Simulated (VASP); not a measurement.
# V in VASP: settings compared

The runs below take V through phonons, single point, elastic constants, with LDA+U, RPBE+U, PBE, LDA.

Program: VASP 6.6.1. These are calculated values, not measurements. Logs are shortened: lines on timing, memory, paths and dates and some standing lists are left out, and cuts for length are marked.

### 1 The cell of the first run

Symmetry: Im-3m, No. 229, cubic system. The conventional cell has a = 3.029 Å, b = 3.029 Å, c = 3.029 Å, α = 90.00°, β = 90.00°, γ = 90.00°. Within 3.5 Å of V (site symmetry m-3m) lie 14 V at 2.62 to 3.03 Å.

### 2 Phonons, LDA+U, collinear spin, ferromagnetic start

Contents of INCAR:

```
SYSTEM = V
PREC = Accurate
ENCUT = 520
EDIFF = 1E-8
ISMEAR = 1
SIGMA = 0.05
LREAL = .FALSE.
LASPH = .TRUE.
NELM = 150
ALGO = Normal
ISIF = 2
LWAVE = .FALSE.
LCHARG = .TRUE.
ISPIN = 2
MAGMOM = 2
LORBIT = 11
LMAXMIX = 4
LDAU = .TRUE.
LDAUTYPE = 2
LDAUL = 2
LDAUU = 8
LDAUJ = 0
LDAUPRINT = 1
IBRION = 6
NFREE = 2
POTIM = 0.015
NSW = 1
```

Contents of KPOINTS:

```
Automatic mesh
0
G
  10 10 10
  0 0 0
```

Contents of POSCAR:

```
V
1.0
   -1.5143500000      1.5143500000      1.5143500000
    1.5143500000     -1.5143500000      1.5143500000
    1.5143500000      1.5143500000     -1.5143500000
V
1
Direct
    0.0000000000      0.0000000000      0.0000000000
```

Potentials or basis: VASP PAW LDA potentials, release 64 (V_sv).

The run is started by

```console
cat potpaw_LDA.64/V_sv/POTCAR > POTCAR
mpirun -np 1 vasp_std > vasp.out
```

OUTCAR:

```text
SYSTEM = V
   PREC = Accurate
   ENCUT = 520
   EDIFF = 1E-8
   ISMEAR = 1
   LREAL = .FALSE.
   LASPH = .TRUE.
   NELM = 150
   ISIF = 2
   ISPIN = 2
   LORBIT = 11
   IBRION = 6
   NFREE = 2
   POTIM = 0.015
   NSW = 1

 ion  position               nearest neighbor table
   1  0.000  0.000  0.000-

  LATTYP: Found a body centered cubic cell.
 ALAT       =     3.0287000000

  Lattice vectors:

 A1 = (  -1.5143500000,   1.5143500000,   1.5143500000)
 A2 = (   1.5143500000,  -1.5143500000,   1.5143500000)
 A3 = (   1.5143500000,   1.5143500000,  -1.5143500000)

Analysis of symmetry for initial positions (statically):
=====================================================================
 Subroutine PRICEL returns:
 Original cell was already a primitive cell.

 Routine SETGRP: Setting up the symmetry group for a
 body centered cubic supercell.

 Subroutine GETGRP returns: Found 48 space group operations
 (whereof 48 operations were pure point group operations)
 out of a pool of 48 trial point group operations.

The static configuration has the point symmetry O_h .

Analysis of symmetry for dynamics (positions and initial velocities):
=====================================================================
 Subroutine PRICEL returns:
 Original cell was already a primitive cell.

 Routine SETGRP: Setting up the symmetry group for a
 body centered cubic supercell.

 Subroutine GETGRP returns: Found 48 space group operations
 (whereof 48 operations were pure point group operations)
 out of a pool of 48 trial point group operations.

The dynamic configuration has the point symmetry O_h .

Analysis of structural, dynamic, and magnetic symmetry:
=====================================================================
 Subroutine PRICEL returns:
 Original cell was already a primitive cell.

 Routine SETGRP: Setting up the symmetry group for a
 body centered cubic supercell.

 Subroutine GETGRP returns: Found 48 space group operations
 (whereof 48 operations were pure point group operations)
 out of a pool of 48 trial point group operations.

The overall configuration has the point symmetry O_h .

 Subroutine INISYM returns: Found 48 space group operations
 (whereof 48 operations are pure point group operations),
 and found     1 'primitive' translations

----------------------------------------------------------------------------------------

                                     Primitive cell

  volume of cell :      13.8912

  direct lattice vectors                    reciprocal lattice vectors
    -1.514350000  1.514350000  1.514350000     0.000000000  0.330174662  0.330174662
     1.514350000 -1.514350000  1.514350000     0.330174662  0.000000000  0.330174662
     1.514350000  1.514350000 -1.514350000     0.330174662  0.330174662  0.000000000

  length of vectors
     2.622931140  2.622931140  2.622931140     0.466937486  0.466937486  0.466937486

  position of ions in fractional coordinates (direct lattice)
     0.000000000  0.000000000  0.000000000

  ion indices of the primitive-cell ions
   primitive index   ion index
                 1           1
[... 101 lines left out ...]
   GGA     = CA    functional components
   LHFCALC =     F    Hartree Fock is set to
   AEXX    =    0.0000 exact exchange contribution
   IVDW    =     0    specifies the selected vdW correction
   LEPSILON=     F    determine dielectric tensor
   LRPA    =     F    only Hartree local field effects (RPA)
 finite differences with symmetry
 spin polarized calculation
 Methfessel and Paxton  Order N= 1 SIGMA  =   0.05
  energy-cutoff  :      520.00
  volume of cell :       13.89
 maximum number of plane-waves:       386
   NGX =  9   NGY =  9   NGZ =  9

--------------------------------------- Ionic step        1  -------------------------------------------

 number of electron      12.9999996 magnetization       2.6982645

 Free energy of the ion-electron system (eV)
  ---------------------------------------------------
  ext. energy  EPLUGINS =         0.00000000
  ---------------------------------------------------
  free energy    TOTEN  =        -2.72365825 eV

  energy without entropy =       -2.72343340  energy(sigma->0) =       -2.72358330

------------------------ aborting loop because EDIFF is reached ----------------------------------------

  FORCE on cell =-STRESS in cart. coord.  units (eV):
  Direction    XX          YY          ZZ          XY          YZ          ZX
  --------------------------------------------------------------------------------------
  -------------------------------------------------------------------------------------
  Total        4.8658189      4.8658189      4.8658189      0.0000000      0.0000000      0.0000000
  in kB      561.2130333    561.2130333    561.2130333      0.0000000      0.0000000      0.0000000
  external PRESSURE =     561.2130333 kB  Pullay stress =       0.0000000 kB
[... 51 lines left out ...]
  FREE ENERGIE OF THE ION-ELECTRON SYSTEM (eV)
  ---------------------------------------------------
  free  energy   TOTEN  =        -2.7236573218 eV

  energy  without entropy=       -2.7234324088  energy(sigma->0) =       -2.72358235

atom =   1  type =  1  l = 2

 onsite density matrix

spin component  1

  0.8317  0.0000  0.0000 -0.0000 -0.0000
  0.0000  0.8317 -0.0000 -0.0000 -0.0000
  0.0000 -0.0000  0.1423 -0.0000 -0.0000
 -0.0000 -0.0000 -0.0000  0.8317  0.0000
 -0.0000 -0.0000 -0.0000  0.0000  0.1423

spin component  2

  0.0321  0.0000  0.0000  0.0000  0.0000
  0.0000  0.0321  0.0000  0.0000 -0.0000
  0.0000  0.0000  0.1185  0.0000  0.0000
  0.0000  0.0000  0.0000  0.0321 -0.0000
  0.0000 -0.0000  0.0000 -0.0000  0.1185

 occupancies and eigenvectors

  o =  0.0321  v =  0.0000  0.0000  0.0000  0.0000  0.0000 -0.1455  0.9894  0.0000  0.0043  0.0000      0.0000  0.0000  0.0000  0.0000  0.0000  0.0000  0.0000  0.0000  0.0000  0.0000
  o =  0.0321  v =  0.0000  0.0000  0.0000  0.0000  0.0000  0.7398  0.1117  0.0000 -0.6635 -0.0000      0.0000  0.0000  0.0000  0.0000  0.0000  0.0000  0.0000  0.0000  0.0000  0.0000
  o =  0.0321  v =  0.0000  0.0000  0.0000  0.0000  0.0000  0.6569  0.0933 -0.0000  0.7482  0.0000      0.0000  0.0000  0.0000  0.0000  0.0000  0.0000  0.0000  0.0000  0.0000  0.0000
  o =  0.1185  v =  0.0000  0.0000  0.0000  0.0000  0.0000  0.0000 -0.0000  0.9491  0.0000 -0.3150      0.0000  0.0000  0.0000  0.0000  0.0000  0.0000  0.0000  0.0000  0.0000  0.0000
  o =  0.1185  v =  0.0000  0.0000  0.0000  0.0000  0.0000 -0.0000 -0.0000 -0.3150  0.0000 -0.9491      0.0000  0.0000  0.0000  0.0000  0.0000  0.0000  0.0000  0.0000  0.0000  0.0000
  o =  0.1423  v =  0.0000 -0.0000 -0.9936  0.0000 -0.1133  0.0000  0.0000  0.0000  0.0000  0.0000      0.0000  0.0000  0.0000  0.0000  0.0000  0.0000  0.0000  0.0000  0.0000  0.0000
  o =  0.1423  v =  0.0000 -0.0000  0.1133  0.0000 -0.9936  0.0000  0.0000  0.0000  0.0000  0.0000      0.0000  0.0000  0.0000  0.0000  0.0000  0.0000  0.0000  0.0000  0.0000  0.0000
  o =  0.8317  v =  0.0000 -0.9998  0.0000 -0.0194  0.0000  0.0000  0.0000  0.0000  0.0000  0.0000      0.0000  0.0000  0.0000  0.0000  0.0000  0.0000  0.0000  0.0000  0.0000  0.0000
  o =  0.8317  v =  0.0000 -0.0194 -0.0000  0.9998  0.0000  0.0000  0.0000  0.0000  0.0000  0.0000      0.0000  0.0000  0.0000  0.0000  0.0000  0.0000  0.0000  0.0000  0.0000  0.0000
  o =  0.8317  v =  1.0000  0.0000  0.0000  0.0000  0.0000  0.0000  0.0000  0.0000  0.0000  0.0000      0.0000  0.0000  0.0000  0.0000  0.0000  0.0000  0.0000  0.0000  0.0000  0.0000

--------------------------------------- Ionic step        3  -------------------------------------------

 number of electron      12.9999997 magnetization       2.6980387

 Free energy of the ion-electron system (eV)
  ---------------------------------------------------
  ext. energy  EPLUGINS =         0.00000000
  ---------------------------------------------------
  free energy    TOTEN  =        -2.72365732 eV

  energy without entropy =       -2.72343241  energy(sigma->0) =       -2.72358235

 E-fermi :  10.8375     XC(G=0): -12.9244

 val. band max:       10.8264630928   @ k =  -0.4000   0.5000   0.1000
 cond. band min:      10.8517671863   @ k =   0.5000   0.5000   0.2000
 fundamental gap:      0.0253040934
 Fermi energy:        10.8374886598

 spin component 1

 k-point     1 :       0.0000    0.0000    0.0000
  band No.  band energies     occupation
      1     -53.8208      1.00000
      2     -27.6039      1.00000
      3     -27.6039      1.00000
      4     -27.6039      1.00000
      5       2.1906      1.00000
      6       6.6499      1.00000
      7       6.6500      1.00000
      8       6.6500      1.00000
      9      14.1569      0.00000
     10      14.1570      0.00000
     11      28.8759      0.00000
[... 690 lines left out ...]
  FREE ENERGIE OF THE ION-ELECTRON SYSTEM (eV)
  ---------------------------------------------------
  free  energy   TOTEN  =        -2.7236573205 eV

  energy  without entropy=       -2.7234324073  energy(sigma->0) =       -2.72358235

 INTERNAL STRAIN TENSORS FROM DISPLACED ATOMS
 ============================================

 INTERNAL STRAIN TENSOR FOR ION    1 for displacements in x,y,z  (eV/Angst):
          X           Y           Z          XY          YZ          ZX
  --------------------------------------------------------------------------------
  x     0.00000     0.00000     0.00000     0.00000     0.00000     0.00000
  y     0.00000     0.00000     0.00000     0.00000     0.00000     0.00000
  z     0.00000     0.00000     0.00000     0.00000     0.00000     0.00000

 Eigenvectors and eigenvalues of the dynamical matrix
 ----------------------------------------------------

   1 f/i=    0.000000 THz     0.000000 2PiTHz    0.000000 cm-1     0.000000 meV
             X         Y         Z           dx          dy          dz
      0.000000  0.000000  0.000000     1.000000    0.000000    0.000000

   2 f/i=    0.000000 THz     0.000000 2PiTHz    0.000000 cm-1     0.000000 meV
             X         Y         Z           dx          dy          dz
      0.000000  0.000000  0.000000     0.000000    1.000000    0.000000

   3 f/i=    0.000000 THz     0.000000 2PiTHz    0.000000 cm-1     0.000000 meV
             X         Y         Z           dx          dy          dz
      0.000000  0.000000  0.000000     0.000000    0.000000    1.000000

 ELASTIC MODULI CONTR FROM IONIC RELAXATION (kBar)
 Direction    XX          YY          ZZ          XY          YZ          ZX
 --------------------------------------------------------------------------------
 XX           0.0000      0.0000      0.0000      0.0000      0.0000      0.0000
 YY           0.0000      0.0000      0.0000      0.0000      0.0000      0.0000
 ZZ           0.0000      0.0000      0.0000      0.0000      0.0000      0.0000
 XY           0.0000      0.0000      0.0000      0.0000      0.0000      0.0000
 YZ           0.0000      0.0000      0.0000      0.0000      0.0000      0.0000
 ZX           0.0000      0.0000      0.0000      0.0000      0.0000      0.0000
 --------------------------------------------------------------------------------

 total charge

# of ion       s       p       d       tot
------------------------------------------
    1        2.366   6.244   3.088  11.697

 magnetization (x)

# of ion       s       p       d       tot
------------------------------------------
    1       -0.015   0.069   2.432   2.486
```

Wall time 26 s (1 thread of Intel Xeon 6975P-C (Granite Rapids), shared host); peak memory 0.14 GiB.

Results:

| Item | Value |
| --- | --- |
| Net moment | 2.70 μB per cell |
| Site moments | V +2.49 μB |
| Valence electrons inside the program's atomic spheres | V 11.70 |

Eigenvalues of the final occupation matrices:
```tsv
site	spin	trace	eigenvalues
site 1 d	1	2.78	0.14 0.14 0.83 0.83 0.83
site 1 d	2	0.33	0.03 0.03 0.03 0.12 0.12
```

Caveat: the cell stands under pressure or tension, which shifts response properties; the U is typed as a test and isn't derived for this compound. The state reached can hang on the start; a lower one may exist.

### 3 Single point, RPBE+U, collinear spin, ferromagnetic start (the cell strained at random)

Contents of INCAR:

```
ALGO = Normal
EDIFF = 1E-6
ENCUT = 520
GGA = RP
ISIF = 2
ISMEAR = 0
ISPIN = 2
LASPH = T
LCHARG = T
LDAU = T
LDAUJ = 0
LDAUL = 2
LDAUPRINT = 1
LDAUTYPE = 2
LDAUU = 7
LELF = T
LMAXMIX = 4
LORBIT = 11
LREAL = F
LVHAR = T
LWAVE = F
MAGMOM = 2
NBANDS = 16
NELM = 150
PREC = Accurate
SIGMA = 0.05
```

Contents of KPOINTS:

```
k-points
0
Gamma
  9 10 9
```

Contents of POSCAR:

```
V
1.0
   -1.5252480000      1.5153430000      1.4941980000
    1.5006000000     -1.5336870000      1.4878940000
    1.5403020000      1.5487410000     -1.5125420000
V
1
Direct
    0.0000000000      0.0000000000      0.0000000000
```

Potentials or basis: VASP PAW PBE potentials, release 64 (V_sv).

The run is started by

```console
cat potpaw_PBE.64/V_sv/POTCAR > POTCAR
mpirun -np 1 vasp_std > vasp.out
```

It took 3.4 min on 1 thread of Intel Xeon 6975P-C (Granite Rapids), shared host; peak memory 0.24 GiB.

It converged, with:

- Free energy: -2.3143 eV
- Pressure: 67.1 GPa
- Net moment: 2.51 μB per cell
- Site moments: V +2.34 μB
- Valence electrons inside the program's atomic spheres: V 11.65

Stress tensor (GPa, compression positive):
```
66.33 -1.09  2.44
-1.09 65.07  1.08
 2.44  1.08 69.93
```

Levels at points of the mesh, in eV from the Fermi level:
Spin up:
| k point | band 5 | band 6 | band 7 | band 8 | band 9 | band 10 | band 11 | band 12 |
| --- | --- | --- | --- | --- | --- | --- | --- | --- |
| (0.00, 0.00, 0.00) | -8.48 | -4.02 | -3.83 | -3.57 | 3.46 | 3.71 | 17.88 | 18.06 |
| (0.00, 0.50, 0.00) | -5.85 | -5.19 | -0.24 | -0.14 | 2.11 | 3.95 | 7.89 | 13.59 |
Spin down:
| k point | band 3 | band 4 | band 5 | band 6 | band 7 | band 8 |
| --- | --- | --- | --- | --- | --- | --- |
| (0.00, 0.00, 0.00) | -36.56 | -36.55 | -7.45 | 4.03 | 4.18 | 4.26 |
| (0.00, 0.50, 0.00) | -36.86 | -36.59 | -1.94 | 0.78 | 2.11 | 4.87 |

Eigenvalues of the final occupation matrices:
| site | spin | trace | eigenvalues |
| --- | --- | --- | --- |
| site 1 d | 1 | 2.68 | 0.13 0.13 0.80 0.81 0.82 |
| site 1 d | 2 | 0.39 | 0.03 0.03 0.04 0.15 0.15 |

Caveat: the cell differs from its parent crystal (the cell strained at random); the cell stands under pressure; the PAW data sets were made with another functional, which shifts forces and pressure a little; the U is typed as a test and isn't derived for this compound.

### 4 Elastic constants, PBE, collinear spin, ferromagnetic start

Contents of INCAR:

```
SYSTEM = V
PREC = Accurate
ENCUT = 600
EDIFF = 1E-8
ISMEAR = -1
SIGMA = 0.05
LREAL = .FALSE.
LASPH = .TRUE.
NELM = 150
ALGO = Fast
ISIF = 3
LWAVE = .FALSE.
LCHARG = .FALSE.
ISPIN = 2
MAGMOM = 2
LORBIT = 11
LMAXMIX = 4
GGA = PE
IBRION = 6
NFREE = 2
POTIM = 0.015
NSW = 1
```

Contents of KPOINTS:

```
Automatic mesh
0
G
  9 9 9
  0 0 0
```

Contents of POSCAR:

```
V
1.0
   -1.5143500000      1.5143500000      1.5143500000
    1.5143500000     -1.5143500000      1.5143500000
    1.5143500000      1.5143500000     -1.5143500000
V
1
Direct
    0.0000000000      0.0000000000      0.0000000000
```

The run is started by

```console
cat potpaw_PBE.64/V_sv/POTCAR > POTCAR
mpirun -np 1 vasp_std > vasp.out
```

It took 16 min on 1 thread of Intel Xeon 8259CL, shared host; peak memory 0.26 GiB.

Results (log left out):

* Net moment: 0.00 μB per cell
* Valence electrons inside the program's atomic spheres: V 11.60
* Elastic constants C11, C12, C44: 172, 143, -55 GPa
* Voigt bulk modulus: 152 GPa

Elastic tensor in Voigt notation (GPa, in the Cartesian axes of the cell as first typed):
```
172 143 143   0   0   0
143 172 143   0   0   0
143 143 172   0   0   0
  0   0   0 -55   0   0
  0   0   0   0 -55   0
  0   0   0   0   0 -55
```

Clamped-ion elastic tensor (GPa):
```
172 143 143   0   0   0
143 172 143   0   0   0
143 143 172   0   0   0
  0   0   0 -55   0   0
  0   0   0   0 -55   0
  0   0   0   0   0 -55
```

On the elastic constants: the cell is under a tension of 5.3 GPa (a pressure of −5.3 GPa), the mean of the first three numbers on the first "in kB" line of OUTCAR. That line isn't among those quoted here. By the convention of its IBRION = 6 tables, VASP leaves the pressure out of the nine constants of the upper-left block (C11, C12, …, C33). The slopes of stress against strain, which give the moduli and decide stability, include it. So 5.3 GPa was taken from those nine, and the others, such as C44, are unchanged. That makes C11 172 GPa in place of 177, and the Voigt bulk modulus 152 GPa in place of 158.

Caveat: the cell is under stress, which shifts elastic constants; the elastic tensor has a negative eigenvalue, so either the cell is unstable as it stands or the mesh is too thin; the moments typed at the start vanished in this run.

### 5 Elastic constants, LDA, collinear spin, ferromagnetic start

Contents of INCAR:

```
PREC = Accurate ; ENCUT = 600
EDIFF = 1E-8 ; ISMEAR = -1
SIGMA = 0.05 ; LREAL = False
LASPH = True ; NELM = 150
ALGO = Fast ; ISIF = 3
LWAVE = False ; LCHARG = False
ISPIN = 2 ; MAGMOM = 2
LORBIT = 11 ; LMAXMIX = 4
GGA = CA ; IBRION = 6
NFREE = 2 ; POTIM = 0.015
NSW = 1
```

Contents of KPOINTS:

```
regular mesh
0
Gamma
  9 9 9
```

POSCAR is that of step 4.

Potentials or basis: VASP PAW LDA potentials, release 64 (V_sv).

The run is started by

```console
cat potpaw_LDA.64/V_sv/POTCAR > POTCAR
mpirun -np 1 vasp_std > vasp.out
```

Run time: 12 min. Hardware: 1 thread of Intel Xeon 8259CL, shared host; peak memory 0.24 GiB.

The run converged. Its results:

```yaml
Net_moment: 0.00 μB per cell
Valence_electrons_inside_the_program's_atomic_spheres: V 11.63
Elastic_constants_C11_C12_C44: 168, 110, -48 GPa
Voigt_bulk_modulus: 130 GPa
```

Elastic tensor in Voigt notation (GPa, in the Cartesian axes of the cell as first typed):
```
168 110 110   0   0   0
110 168 110   0   0   0
110 110 168   0   0   0
  0   0   0 -48   0   0
  0   0   0   0 -48   0
  0   0   0   0   0 -48
```

Clamped-ion elastic tensor (GPa):
```
168 110 110   0   0   0
110 168 110   0   0   0
110 110 168   0   0   0
  0   0   0 -48   0   0
  0   0   0   0 -48   0
  0   0   0   0   0 -48
```

On the elastic constants: here the cell is under a tension of 17.9 GPa (a pressure of −17.9 GPa), so 17.9 GPa was taken from the nine constants of the upper-left block (C11, C12, …, C33). That makes C11 168 GPa in place of 186, and the Voigt bulk modulus 130 GPa in place of 148.

Caveat: the cell is under stress, which shifts elastic constants; the elastic tensor has a negative eigenvalue, so either the cell is unstable as it stands or the mesh is too thin; the moments typed at the start vanished in this run.

### 6 The runs side by side

| task | level | potentials or basis | U | cell | k mesh | cutoff (eV) | smearing | ions in elastic constants | moment (μB) |
| --- | --- | --- | --- | --- | --- | --- | --- | --- | --- |
| phonons | LDA+U | VASP PAW LDA potentials, release 64 (V_sv) | V d U = 8.0 eV | a = 2.623 Å, angles 109.5°, 1 atom | 10 × 10 × 10 | 520 | methfessel-paxton 0.05 eV | - | 2.70 |
| single point | RPBE+U | VASP PAW PBE potentials, release 64 (V_sv) | V d U = 7.0 eV | a = 2.618, b = 2.611, c = 2.657 Å, angles 109.5, 109.0, 110.5°, 1 atom | 9 × 10 × 9 | 520 | gaussian 0.05 eV | - | 2.51 |
| elastic constants | PBE | VASP PAW PBE potentials, release 64 (V_sv) | - | a = 2.623 Å, angles 109.5°, 1 atom | 9 × 9 × 9 | 600 | fermi-dirac 0.05 eV | relaxed | 0.00 |
| elastic constants | LDA | VASP PAW LDA potentials, release 64 (V_sv) | - | a = 2.623 Å, angles 109.5°, 1 atom | 9 × 9 × 9 | 600 | fermi-dirac 0.05 eV | relaxed | 0.00 |

Alike in all rows: spin collinear, ferromagnetic start.

Caveats: the U is typed as a test and isn't derived for this compound (at least some runs); the cell is under stress, which shifts elastic constants (at least some runs); the elastic tensor has a negative eigenvalue, so either the cell is unstable as it stands or the mesh is too thin (at least some runs); the moments typed at the start vanished in this run (at least some runs); the cell stands under pressure or tension, which shifts response properties (at least some runs); the cell stands under pressure (at least some runs); the PAW data sets were made with another functional, which shifts forces and pressure a little (at least some runs).

Total energies depend on the potentials used, so only differences within one code and one set of settings carry meaning.
